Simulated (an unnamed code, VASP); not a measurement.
## TePb in VASP and in the unnamed code

INCAR

```
SYSTEM = TePb
  PREC = Accurate
  ENCUT = 500
  EDIFF = 1E-6
  ISMEAR = 0
  SIGMA = 0.01
  LREAL = .FALSE.
  LASPH = .TRUE.
  NELM = 120
  ALGO = Normal
  ISIF = 2
  LWAVE = .FALSE.
  LCHARG = .FALSE.
  GGA = CA
  NBANDS = 17
  GGA_COMPAT = .FALSE.
```

File KPOINTS:

```
regular mesh
0
G
  6 6 6
  0 0 0
```

File POSCAR:

```
TePb
1.0
    3.1590030435      3.1590030435      0.0000000000
   -3.1590030435      3.1590030435      0.0000000000
    0.0000000000      3.1590030435      3.1931476746
Te Pb
1 1
Direct
    0.5000000000      0.5000000000      0.0000000000
    0.0000000000      0.0000000000      0.0000000000
```

Input for the unnamed code:

```yaml
crystal:
  lattice:
    - [3.15900304349, 3.15900304349, 0.0]
    - [-3.15900304349, 3.15900304349, 0.0]
    - [0.0, 3.15900304349, 3.19314767463]
  atoms:
    - { symbol: Te, position: [0.5, 0.5, 0.0] }
    - { symbol: Pb, position: [0.0, 0.0, 0.0] }
kpoints:
  mp_grid: { grid: [6, 6, 6] }
scf:
  occupations: { method: fixed }
  convergence: { dr2_threshold: 1.0e-10 }
hamiltonian:
  xc: lda
  pseudopotentials: { kind: all_electron, lapw: { basis_error: 0.0005 } }
output:
  forces: true
  stress: true
  eigenstates:
    kpoints:
      - [0.0, 0.0, 0.0]
      - [0.5, 0.0, 0.0]
      - [0.0, 0.5, 0.5]
      - [0.0, -0.5, 0.0]
      - [0.5, 0.0, 0.5]
      - [-0.5, -0.5, -0.5]
      - [-0.5, 0.5, 0.0]
      - [0.0, 0.0, -0.5]
  eigenvalues: true
```

Change from the starting cell: film at in-plane strain -0.01.

Alike in both runs: task single point; functional LDA; k mesh 6 × 6 × 6; no spin polarisation.

|  | VASP | unnamed code |
| --- | --- | --- |
| version | VASP 6.6.1 | unnamed code |
| potentials or method | VASP PAW LDA potentials, release 64 (Te, Pb_d), cutoff 500 eV | all-electron LAPW, scalar-relativistic |
| occupations | gaussian, width 0.01 eV | fixed |

|  | VASP | unnamed code | unnamed code less VASP |
| --- | --- | --- | --- |
| gap on the k mesh at the Fermi level (eV) | 0.50 | 0.52 | +0.013 |
| pressure (GPa) | 1.1 | 1.0 | -0.07 |
| traceless stress, the component that is largest in VASP (GPa) | -1.01 | -1.00 | +0.009 |

LDA's correlation is that of Perdew and Zunger in VASP and of Perdew and Wang (1992) in the unnamed code. The unnamed code ran all-electron here, and VASP with PAW potentials.

Spin-orbit coupling is off throughout.

Cost of the runs:

|  | VASP | unnamed code |
| --- | --- | --- |
| wall time | not given | 10 s |
| run on | 1 core | 1 thread |
| processor | AMD EPYC 7R43 (Zen 3) | Intel Xeon Platinum 8488C (Sapphire Rapids) |
| launch command | `mpirun -np 1 vasp_std > vasp.out` | `dft run input.yaml --threads 1 --pin off --max-ram 3072MiB --backend cpu --events-out ev --progress --plain --runs-dir out` |

Each run was timed once on a host shared with other jobs, which can slow it. A run may also have computed things that aren't shown. The unnamed code was a development build.
